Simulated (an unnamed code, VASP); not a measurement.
# Two plane-wave programs on H14CO7

```
O H C
1.0
     6.00832    0.00000    0.00000
     0.00000    6.00832    0.00000
     0.00000    0.00000    6.00832
O H C
7 14 1
Cartesian
  5.1967 1.8734 1.4160
  1.3106 3.6089 1.1907
  3.4872 4.1957 5.6201
  -0.7455 0.3879 4.9544
  4.1508 4.6658 2.7676
  2.7408 0.9635 2.4973
  0.9831 4.4674 3.7455
  5.9319 2.4978 1.2541
  5.1184 1.4058 0.5678
  2.0847 3.8689 0.6534
  1.3776 4.0884 2.0392
  4.0212 5.0079 5.5972
  3.3777 3.9999 4.6820
  -1.1755 0.3611 4.0888
  0.0900 -0.0753 4.7819
  4.3295 4.1438 1.9787
  3.5393 5.3775 2.4938
  3.3598 1.5814 2.0734
  1.8713 1.1744 2.1350
  0.1626 3.4733 5.2932
  0.1571 2.6331 3.6008
  0.4284 3.5014 4.2184
```

Alike in both runs: functional r2SCAN; dispersion D3(BJ); k mesh 1 × 1 × 1; occupations fermi-dirac, width 0.05 eV; no spin polarisation.

The unnamed code relaxed the structure, and its values are those at the end. VASP's run is a single point on that final structure, the one shown.

|  | VASP | unnamed code |
| --- | --- | --- |
| version | VASP 6.6.1 | unnamed code |
| potentials or method | VASP PAW PBE potentials, release 64 (O, H, C), cutoff 520 eV | scalar-relativistic, plane waves, PAW |
| valence electrons in the cell | 60 | 60 |

```csv
,VASP,unnamed code,unnamed code less VASP
rms of the force components (eV/Å),0.166,0.067,-0.0990
```

VASP's potentials were made for PBE, not for r2SCAN. One of these differences is far larger than is usual between the two programs; its cause wasn't traced. The unnamed code's warnings: dispersion damping borrowed.

Noted on VASP's run: the standard files for N, O and F lose accuracy on very short bonds.

Run times:

|  | unnamed code | VASP |
| --- | --- | --- |
| wall time | 169 s | not given |
| run on | 1 thread | 1 core |
| processor | Arm Neoverse V1 | AMD EPYC 7R43 (Zen 3) |
| launch command | `dft run input.yaml --threads 1 --pin off --max-ram 3072MiB --backend cpu --events-out ev --progress --plain --runs-dir out` | `mpirun -np 1 vasp_gam > vasp.out` |

Each time is that of a single run on a host shared with other jobs, which can slow it. The unnamed code's time covers its whole relaxation, of 15 steps. The unnamed code was a development build.
